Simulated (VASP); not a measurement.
A run of VASP 6.6.1:

Contents of INCAR:

```
SYSTEM = CdGe3
ALGO = Normal
EDIFF = 1E-7
EDIFFG = -0.01
ENCUT = 500
GGA = PE
GGA_COMPAT = .FALSE.
IBRION = 2
ISIF = 3
ISMEAR = -1
LASPH = .TRUE.
LCHARG = .FALSE.
LREAL = .FALSE.
LWAVE = .FALSE.
NELM = 120
NELMIN = 4
NSW = 80
PREC = Accurate
SIGMA = 0.05
```

KPOINTS

```
k-points
0
G
  4 4 4
  0 0 0
```

The input POSCAR:

```
CdGe3
1.0
    4.3462792952      0.0000000000      0.0000000000
    0.0000000000      4.3462792952      0.0000000000
    0.0000000000      0.0000000000      4.3462792952
Cd Ge
1 3
Direct
    0.0000000000      0.0000000000      0.0000000000
    0.0000000000      0.5000000000      0.5000000000
    0.5000000000      0.0000000000      0.5000000000
    0.5000000000      0.5000000000      0.0000000000
```

Potentials or basis: VASP PAW PBE potentials, release 64 (Cd, Ge_d).

Command:

```sh
$ cat potpaw_PBE.64/Cd/POTCAR potpaw_PBE.64/Ge_d/POTCAR > POTCAR
$ mpirun -np 1 vasp_std > vasp.out
```

Hardware: 1 thread of Intel Xeon 8481C, on a shared host.

**Question.** How long does it take, and how much memory?

**Answer.** It took 24 s on 1 thread of Intel Xeon 8481C (shared host), peak memory 0.18 GiB. Counts: scf iterations 21, k points 10, ion steps 2.
